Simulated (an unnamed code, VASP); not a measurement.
**Ga in VASP and in the unnamed code**

The input INCAR:

```
SYSTEM = Ga
  PREC = Accurate
  ENCUT = 600
  EDIFF = 1E-6
  ISMEAR = 0
  SIGMA = 0.1
  LREAL = .False.
  LASPH = .True.
  NELM = 100
  ALGO = Normal
  ISIF = 3
  LWAVE = .False.
  LCHARG = .False.
  GGA = PE
  IBRION = 2
  NSW = 90
  EDIFFG = -0.04
```

The input KPOINTS:

```
regular mesh
0
Gamma
  6 6 6
  0 0 0
```

POSCAR

```
Ga
1.0
    1.5863967571      0.9159065947      7.6669559847
   -1.5863967571      0.9159065947      7.6669559847
    0.0000000000     -1.8318131896      7.6669559847
Ga
3
Direct
    0.0000000000      0.0000000000      0.0000000000
    0.2222200000      0.2222200000      0.2222200000
    0.7777800000      0.7777800000      0.7777800000
```

Input for the unnamed code:

```yaml
crystal:
  lattice:
    - [1.5863967571, 0.9159065947, 7.6669559847]
    - [-1.5863967571, 0.9159065947, 7.6669559847]
    - [0.0, -1.8318131896, 7.6669559847]
  atoms:
    - { symbol: Ga, position: [0.0, 0.0, 0.0] }
    - { symbol: Ga, position: [0.22222, 0.22222, 0.22222] }
    - { symbol: Ga, position: [0.77778, 0.77778, 0.77778] }
basis:
  ecutwfc: 420
kpoints:
  mp_grid: { grid: [6, 6, 6] }
hamiltonian:
  xc: pbe
scf:
  occupations: { method: gaussian, width: 0.1 }
  lower_state_search: "off"
output:
  forces: true
  stress: true
  eigenvalues: true
relax:
  adjacent_minimum: "off"
  f_tol: 0.04
  max_steps: 70
  cell: { stress_tol: 0.4 }
```

Alike in both runs: task relaxation of cell and atoms; functional PBE; k mesh 6 × 6 × 6; occupations gaussian, width 0.1 eV; no spin polarisation.

```csv
,VASP,unnamed code
version,VASP 6.6.1,unnamed code
potentials or method,"VASP PAW PBE potentials, release 64 (Ga_d), cutoff 600 eV","scalar-relativistic, plane waves, PAW"
valence electrons in the cell,39,39
```

The unnamed code gave:

* gap on the k mesh at the Fermi level, each at its own relaxed structure (eV): none
* relaxed volume (Å³/atom): 18.81
* relaxed length of the cell vector where the two differ most in proportion (Å): 7.425

Task: Which values does VASP return?

Result: gap on the k mesh at the Fermi level, each at its own relaxed structure (eV): none; relaxed volume (Å³/atom): 18.74; relaxed length of the cell vector where the two differ most in proportion (Å): 7.406.

A gap of «none» marks a metal or a gap that the smearing closes.

The k mesh is coarse, so the values compare programs but aren't converged. Noted on VASP's run: the volume moved by over 15 %.
